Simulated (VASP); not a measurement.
# BaLiF3 (P4/mmm) in VASP: single point with LDA

Aim: the single point of BaLiF3 with LDA.

All numbers are computed with VASP 6.6.1; they aren't measurements. Logs are shortened: lines on timing, memory, paths and dates and some standing lists are left out, and cuts for length are marked.

**1. The cell of the first run**

It takes space group P4/mmm (No. 123, tetragonal). The conventional cell has a = 3.590 Å, b = 3.590 Å, c = 3.989 Å, α = 90.00°, β = 90.00°, γ = 90.00°. Within 3.3 Å of Ba (site symmetry 4/mmm) lie 12 F at 2.54 to 2.68 Å and 8 Li at 3.23 Å. Li (site symmetry 4/mmm) has 6 F at 1.79 to 1.99 Å within 2.4 Å. Within 2.4 Å of F (site symmetry mmm) lie 2 Li at 1.79 Å. F (site symmetry 4/mmm) has 2 Li at 1.99 Å and 4 Ba at 2.54 Å and 8 F at 2.68 Å within 2.7 Å.

**2. Single point, LDA (strain -0.1000 x Voigt [1, 1, 0, 0, 0, 0])**

Input file INCAR:

```
  PREC = Accurate
  ENCUT = 1350
  EDIFF = 1E-6
  ISMEAR = 0
  SIGMA = 0.05
  LREAL = F
  LASPH = T
  NELM = 120
  ALGO = Normal
  ISIF = 2
  LWAVE = F
  LCHARG = T
  GGA = CA
  LELF = T
  LVHAR = T
  NBANDS = 25
  GGA_COMPAT = F
```

Input file KPOINTS:

```
Automatic mesh
0
Gamma
  6 6 6
```

Input file POSCAR:

```
BaLiF3
1.0
    3.5897234760      0.0000000000      0.0000000000
    0.0000000000      3.5897234760      0.0000000000
    0.0000000000      0.0000000000      3.9885816400
Ba Li F
1 1 3
Direct
    0.0000000000      0.0000000000      0.0000000000
    0.5000000000      0.5000000000      0.5000000000
    0.0000000000      0.5000000000      0.5000000000
    0.5000000000      0.5000000000      0.0000000000
    0.5000000000      0.0000000000      0.5000000000
```

Potentials or basis: VASP PAW LDA potentials, release 64 (Ba_sv, Li_sv, F_h).

Run with:

```bash
cat potpaw_LDA.64/Ba_sv/POTCAR potpaw_LDA.64/Li_sv/POTCAR potpaw_LDA.64/F_h/POTCAR > POTCAR
mpirun -np 1 vasp_std > vasp.out
```

OUTCAR:

```text
PREC = Accurate
   ENCUT = 1350
   EDIFF = 1E-6
   ISMEAR = 0
   LREAL = F
   LASPH = T
   NELM = 120
   ISIF = 2
   GGA = CA

 ion  position               nearest neighbor table
   1  0.000  0.000  0.000-   4 2.54   4 2.54   4 2.54   4 2.54   5 2.68   3 2.68   3 2.68   3 2.68
                             5 2.68   5 2.68   5 2.68   3 2.68   2 3.23   2 3.23   2 3.23   2 3.23
   2  0.500  0.500  0.500-   3 1.79   5 1.79   5 1.79   3 1.79   4 1.99   4 1.99   1 3.23   1 3.23
                             1 3.23   1 3.23   1 3.23   1 3.23   1 3.23   1 3.23
   3  0.000  0.500  0.500-   2 1.79   2 1.79   1 2.68   1 2.68   1 2.68   1 2.68
   4  0.500  0.500  0.000-   2 1.99   2 1.99   1 2.54   1 2.54   1 2.54   1 2.54
   5  0.500  0.000  0.500-   2 1.79   2 1.79   1 2.68   1 2.68   1 2.68   1 2.68

  LATTYP: Found a simple tetragonal cell.
 ALAT       =     3.5897234760
 C/A-ratio  =     1.1111111111

  Lattice vectors:

 A1 = (   3.5897234760,   0.0000000000,   0.0000000000)
 A2 = (   0.0000000000,   3.5897234760,   0.0000000000)
 A3 = (   0.0000000000,   0.0000000000,   3.9885816400)

Analysis of symmetry for initial positions (statically):
=====================================================================
 Subroutine PRICEL returns:
 Original cell was already a primitive cell.

 Routine SETGRP: Setting up the symmetry group for a
 simple tetragonal supercell.

 Subroutine GETGRP returns: Found 16 space group operations
 (whereof 16 operations were pure point group operations)
 out of a pool of 16 trial point group operations.

The static configuration has the point symmetry D_4h.

Analysis of symmetry for dynamics (positions and initial velocities):
=====================================================================
 Subroutine PRICEL returns:
 Original cell was already a primitive cell.

 Routine SETGRP: Setting up the symmetry group for a
 simple tetragonal supercell.

 Subroutine GETGRP returns: Found 16 space group operations
 (whereof 16 operations were pure point group operations)
 out of a pool of 16 trial point group operations.

The dynamic configuration has the point symmetry D_4h.

 Subroutine INISYM returns: Found 16 space group operations
 (whereof 16 operations are pure point group operations),
 and found     1 'primitive' translations

----------------------------------------------------------------------------------------

                                     Primitive cell

  volume of cell :      51.3973

  direct lattice vectors                    reciprocal lattice vectors
     3.589723476  0.000000000  0.000000000     0.278572989  0.000000000  0.000000000
     0.000000000  3.589723476  0.000000000     0.000000000  0.278572989  0.000000000
     0.000000000  0.000000000  3.988581640     0.000000000  0.000000000  0.250715691

  length of vectors
     3.589723476  3.589723476  3.988581640     0.278572989  0.278572989  0.250715691

  position of ions in fractional coordinates (direct lattice)
     0.000000000  0.000000000  0.000000000
     0.500000000  0.500000000  0.500000000
     0.000000000  0.500000000  0.500000000
     0.500000000  0.500000000  0.000000000
     0.500000000  0.000000000  0.500000000

  ion indices of the primitive-cell ions
   primitive index   ion index
                 1           1
                 2           2
                 3           3
                 4           4
                 5           5

----------------------------------------------------------------------------------------

 KPOINTS: Automatic mesh

Automatic generation of k-mesh.
 Grid dimensions read from file:
 generate k-points for:    6    6    6

 Generating k-lattice:

  Cartesian coordinates                     Fractional coordinates (reciprocal lattice)
     0.046428832  0.000000000  0.000000000     0.166666667  0.000000000  0.000000000
     0.000000000  0.046428832  0.000000000     0.000000000  0.166666667  0.000000000
     0.000000000  0.000000000  0.041785948     0.000000000  0.000000000  0.166666667

  Length of vectors
     0.046428832  0.046428832  0.041785948

  Shift w.r.t. Gamma in fractional coordinates (k-lattice)
     0.000000000  0.000000000  0.000000000

 Subroutine IBZKPT returns following result:
 ===========================================

 Found     40 irreducible k-points:

 Following reciprocal coordinates:
            Coordinates               Weight
  0.000000  0.000000  0.000000      1.000000
  0.166667  0.000000  0.000000      4.000000
  0.333333  0.000000  0.000000      4.000000
  0.500000  0.000000  0.000000      2.000000
  0.166667  0.166667  0.000000      4.000000
  0.333333  0.166667  0.000000      8.000000
[... 16 lines left out ...]
  0.333333  0.000000  0.333333      8.000000
  0.500000  0.000000  0.333333      4.000000
 [... further k-points ...]
   k-points           NKPTS =     40   k-points in BZ     NKDIM =     40   number of bands    NBANDS=     25
   number of dos      NEDOS =    301   number of ions     NIONS =      5
   total plane-waves  NPLWV = 110592
   dimension x,y,z NGX =    48 NGY =   48 NGZ =   48
   dimension x,y,z NGXF=    96 NGYF=   96 NGZF=   96
   ions per type =               1   1   3
   NGX,Y,Z   is equivalent  to a cutoff of  22.23, 22.23, 20.01 a.u.
   NGXF,Y,Z  is equivalent  to a cutoff of  44.46, 44.46, 40.01 a.u.
 SYSTEM =  unknown system
   PREC   = accura    normal or accurate (medium, high low for compatibility)
   ISTART =      0    job   : 0-new  1-cont  2-samecut
   ICHARG =      2    charge: 1-file 2-atom 10-const
   ISPIN  =      1    spin polarized calculation?
   LNONCOLLINEAR =      F non collinear calculations
   LSORBIT =      F    spin-orbit coupling
   LASPH  =      T    aspherical Exc in radial PAW
   ENCUT  = 1350.0 eV  99.22 Ry    9.96 a.u.  10.75 10.75 11.95*2*pi/ulx,y,z
   NELM   =    120;   NELMIN=  2; NELMDL= -5     # of ELM steps
   EDIFF  = 0.1E-05   stopping-criterion for ELM
   LREAL  =      F    real-space projection
   EDIFFG = 0.1E-04   stopping-criterion for IOM
   NSW    =      0    number of steps for IOM
   IBRION =     -1    ionic relax: 0-MD 1-quasi-New 2-CG
   NFREE  =      0    steps in history (QN), initial steepest desc. (CG)
   ISIF   =      2    stress and relaxation
   ISYM   =      2    0-nonsym 1-usesym 2-fastsym
   POTIM  = 0.5000    time-step for ionic-motion
   TEBEG  =    0.0;   TEEND  =   0.0 temperature during run
   PSTRESS=    0.0 pullay stress
   NELECT =      34.0000    total number of electrons
   NUPDOWN=      -1.0000    fix difference up-down
   EMIN   =  10.00;   EMAX   =-10.00  energy-range for DOS
   EFERMI =   0.00;   METHOD = LEGACY
   ISMEAR =     0;   SIGMA  =   0.05  broadening in eV -4-tet -1-fermi 0-gaus
   EFERMI_NEDOS =   21; number of points for ismear=-14 and -15
   IALGO  =     38    algorithm
   IMIX   =      4    mixing-type and parameters
     AMIX     =   0.40;   BMIX     =  1.00
     AMIX_MAG =   1.60;   BMIX_MAG =  1.00
  volume/ion in A,a.u.               =      10.28        69.37
  Fermi-wavevector in a.u.,A,eV,Ry     =   1.426443  2.695586 27.684299  2.034739
  Thomas-Fermi vector in A             =   2.546719
   LORBIT       =      0    0 simple, 1 ext, 2 COOP (PROOUT), +10 PAW based schemes
   GGA     = CA    functional components
   LHFCALC =     F    Hartree Fock is set to
   AEXX    =    0.0000 exact exchange contribution
   IVDW    =     0    specifies the selected vdW correction
   LEPSILON=     F    determine dielectric tensor
   LRPA    =     F    only Hartree local field effects (RPA)
 non-spin polarized calculation
 Gauss-broadening in eV      SIGMA  =   0.05
  energy-cutoff  :     1350.00
  volume of cell :       51.40
 maximum number of plane-waves:      5824
 NGX is ok and might be reduce to    48

 number of electron      33.9999995 magnetization

 Free energy of the ion-electron system (eV)
  ---------------------------------------------------
  ext. energy  EPLUGINS =         0.00000000
  ---------------------------------------------------
  free energy    TOTEN  =       -28.65574341 eV

  energy without entropy =      -28.65574341  energy(sigma->0) =      -28.65574341

 E-fermi :   1.6086     XC(G=0): -11.8169

 val. band max:        1.3175404300   @ k =   0.5000   0.5000   0.5000
 cond. band min:       7.1379746047   @ k =   0.0000   0.0000   0.0000
 fundamental gap:      5.8204341747
 Fermi energy:         1.6086069191

 k-point     1 :       0.0000    0.0000    0.0000
  band No.  band energies     occupation
      1     -38.2621      2.00000
      2     -22.3220      2.00000
      3     -18.4225      2.00000
      4     -18.2826      2.00000
      5     -17.8721      2.00000
      6      -7.3886      2.00000
[... 17 lines left out ...]
     24      18.5869      0.00000
     25      20.6783      0.00000

 k-point     2 :       0.1667    0.0000    0.0000
  band No.  band energies     occupation
      1     -38.2601      2.00000
      2     -22.1897      2.00000
      3     -18.5427      2.00000
      4     -18.3230      2.00000
      5     -17.9477      2.00000
      6      -7.2526      2.00000
[... 17 lines left out ...]
     24      18.8321      0.00000
     25      19.4807      0.00000

 k-point     3 :       0.3333    0.0000    0.0000
  band No.  band energies     occupation
      1     -38.2560      2.00000
      2     -21.8722      2.00000
      3     -18.9844      2.00000
      4     -18.2773      2.00000
      5     -18.0705      2.00000
      6      -6.9405      2.00000
[... 17 lines left out ...]
     24      18.3626      0.00000
     25      19.4581      0.00000

 k-point     4 :       0.5000    0.0000    0.0000
  band No.  band energies     occupation
      1     -38.2539      2.00000
      2     -21.6700      2.00000
      3     -19.2622      2.00000
      4     -18.2029      2.00000
      5     -18.1670      2.00000
      6      -6.7564      2.00000
[... 17 lines left out ...]
     24      17.8753      0.00000
     25      18.1101      0.00000
[... 477 lines left out ...]
 k-point    22 :       0.1667    0.0000    0.3333
  band No.  band energies     occupation
      1     -38.2583      2.00000
      2     -21.9780      2.00000
      3     -18.7374      2.00000
      4     -18.5480      2.00000
      5     -17.9413      2.00000
      6      -6.9954      2.00000
[... 17 lines left out ...]
     24      17.5125      0.00000
     25      18.2805      0.00000

 k-point    23 :       0.3333    0.0000    0.3333
  band No.  band energies     occupation
      1     -38.2543      2.00000
      2     -21.6832      2.00000
      3     -18.9283      2.00000
      4     -18.5975      2.00000
      5     -18.1296      2.00000
      6      -7.1716      2.00000
[... 17 lines left out ...]
     24      16.8843      0.00000
     25      17.8331      0.00000

 k-point    24 :       0.5000    0.0000    0.3333
  band No.  band energies     occupation
      1     -38.2523      2.00000
      2     -21.4999      2.00000
      3     -19.1577      2.00000
      4     -18.4568      2.00000
      5     -18.2910      2.00000
      6      -7.1974      2.00000
[... 17 lines left out ...]
     24      16.9819      0.00000
     25      18.0083      0.00000

 [... further k-points ...]
[... 5 lines left out ...]
  --------------------------------------------------------------------------------------
  -------------------------------------------------------------------------------------
  Total        8.6454055      8.6454055      2.6849192      0.0000000      0.0000000      0.0000000
  in kB      269.4979547    269.4979547     83.6953479      0.0000000      0.0000000      0.0000000
  external PRESSURE =     207.5637525 kB  Pullay stress =       0.0000000 kB

 VOLUME and BASIS-vectors are now :
 -----------------------------------------------------------------------------
  energy-cutoff  :     1350.00
  volume of cell :       51.40
      direct lattice vectors                 reciprocal lattice vectors
     3.589723476  0.000000000  0.000000000     0.278572989  0.000000000  0.000000000
     0.000000000  3.589723476  0.000000000     0.000000000  0.278572989  0.000000000
     0.000000000  0.000000000  3.988581640     0.000000000  0.000000000  0.250715691

 POSITION                                       TOTAL-FORCE (eV/Angst)
 -----------------------------------------------------------------------------------
      0.00000      0.00000      0.00000         0.000000      0.000000      0.000000
      1.79486      1.79486      1.99429         0.000000      0.000000      0.000000
      0.00000      1.79486      1.99429         0.000000      0.000000      0.000000
      1.79486      1.79486      0.00000         0.000000      0.000000      0.000000
      1.79486      0.00000      1.99429         0.000000      0.000000      0.000000
 -----------------------------------------------------------------------------------
    total drift:                                0.000000      0.000000     -0.000000

  FREE ENERGIE OF THE ION-ELECTRON SYSTEM (eV)
  ---------------------------------------------------
  free  energy   TOTEN  =       -28.6557434068 eV

  energy  without entropy=      -28.6557434068  energy(sigma->0) =      -28.65574341
```

Run time: 84 s. Hardware: 1 thread of Intel Xeon 6975P-C (Granite Rapids), shared host; peak memory 0.41 GiB.

What came out:

| Property | Result |
| --- | --- |
| Free energy | -28.6557 eV |
| Pressure | 20.8 GPa |
| Band gap on the k mesh | 5.82 eV (least direct gap 5.91 eV) |

Caveat: the cell differs from its parent crystal (strain -0.1000 x Voigt [1, 1, 0, 0, 0, 0]); the stress differs along the axes, from 8 to 27 GPa; spin-orbit coupling is left out, which moves the levels of the heavy elements.
